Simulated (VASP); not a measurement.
A run of VASP 6.6.1:

File INCAR:

```
SYSTEM = Zn31S33
  PREC = Accurate
  ENCUT = 400
  EDIFF = 1E-6
  ISMEAR = -1
  SIGMA = 0.05
  LREAL = Auto
  LASPH = .TRUE.
  NELM = 120
  ALGO = Normal
  ISIF = 2
  LWAVE = .FALSE.
  LCHARG = .TRUE.
  GGA = PE
  LELF = .TRUE.
  LVHAR = .TRUE.
  ISYM = 0
  NBANDS = 323
  GGA_COMPAT = .FALSE.
```

KPOINTS

```
Automatic mesh
0
Gamma
  1 1 1
  0.25 0.25 0.25
```

File POSCAR:

```
Zn31S33
1.0
   10.7125360000      0.0000000000      0.0000000000
    0.0000000000     10.7125360000      0.0000000000
    0.0000000000      0.0000000000     10.7125360000
Zn S
31 33
Direct
    0.9994860000      0.0010980000      0.9996690000
    0.9995890000      0.9982850000      0.5001550000
    0.0004110000      0.5000860000      0.0004770000
    0.0009200000      0.5006410000      0.4999400000
    0.4999600000      0.9981710000      0.9996340000
    0.4997050000      0.0009880000      0.4998940000
    0.4997310000      0.5006200000      0.0010680000
    0.2506780000      0.2510550000      0.0008640000
    0.2475220000      0.2518260000      0.4985530000
    0.2477700000      0.7527230000      0.0008120000
    0.2510090000      0.7494100000      0.4915560000
    0.7501750000      0.2492000000      0.0005350000
    0.7557670000      0.2463310000      0.5007170000
    0.7489610000      0.7510310000      0.9989220000
    0.7491740000      0.7522210000      0.4920080000
    0.2495240000      0.0026340000      0.2496720000
    0.2496930000      0.0002100000      0.7495240000
    0.2521870000      0.5084920000      0.2522580000
    0.2418910000      0.5070110000      0.7537100000
    0.7493850000      0.0002300000      0.2497690000
    0.7482110000      0.0002020000      0.7484970000
    0.7534940000      0.5068760000      0.2419750000
    0.7554900000      0.4964980000      0.7557020000
    0.0007750000      0.2510190000      0.2508060000
    0.0003470000      0.2492530000      0.7501920000
    0.0007130000      0.7526190000      0.2479780000
    0.9988650000      0.7510070000      0.7490740000
    0.4986280000      0.2516870000      0.2474810000
    0.5009390000      0.2460730000      0.7561070000
    0.4914210000      0.7493240000      0.2509970000
    0.4921600000      0.7517960000      0.7489680000
    0.5406960000      0.4553220000      0.5411050000
    0.1239220000      0.1263730000      0.1240570000
    0.1241770000      0.1243950000      0.6243340000
    0.1230850000      0.6261280000      0.1231550000
    0.1235750000      0.6286490000      0.6226310000
    0.6241840000      0.1242340000      0.1240950000
    0.6241600000      0.1263960000      0.6241710000
    0.6225310000      0.6286850000      0.1236140000
    0.6291390000      0.6222680000      0.6292950000
    0.3732910000      0.3773730000      0.1253700000
    0.3640330000      0.3682020000      0.6420980000
    0.3729800000      0.8777210000      0.1234810000
    0.3721660000      0.8756950000      0.6218390000
    0.8757770000      0.3743790000      0.1234230000
    0.8765160000      0.3748420000      0.6249020000
    0.8733950000      0.8759180000      0.1233490000
    0.8711210000      0.8729910000      0.6235840000
    0.3750540000      0.1278900000      0.3751420000
    0.3735740000      0.1221780000      0.8774400000
    0.3744500000      0.6272610000      0.3745470000
    0.3729530000      0.6258870000      0.8761570000
    0.8772920000      0.1221860000      0.3737350000
    0.8734830000      0.1242670000      0.8735560000
    0.8759060000      0.6258180000      0.3731320000
    0.8762290000      0.6261690000      0.8763100000
    0.1252300000      0.3774360000      0.3734580000
    0.1233510000      0.3743860000      0.8757960000
    0.1233250000      0.8777310000      0.3731460000
    0.1231330000      0.8759730000      0.8734870000
    0.6420010000      0.3681090000      0.3635640000
    0.6248300000      0.3747720000      0.8768140000
    0.6216900000      0.8756590000      0.3723110000
    0.6233130000      0.8729270000      0.8712640000
```

Potentials or basis: VASP PAW PBE potentials, release 64 (Zn, S).

Run with:

```sh
$ cat potpaw_PBE.64/Zn/POTCAR potpaw_PBE.64/S/POTCAR > POTCAR
$ mpirun -np 1 vasp_std > vasp.out
```

Hardware: 1 thread of Intel Xeon 8259CL, with other jobs on the host.

How long does it take, and how much memory?

Run time: 77 min on 1 thread of Intel Xeon 8259CL (shared host), peak memory 1.1 GiB. Counts: scf iterations 20, k points 4.
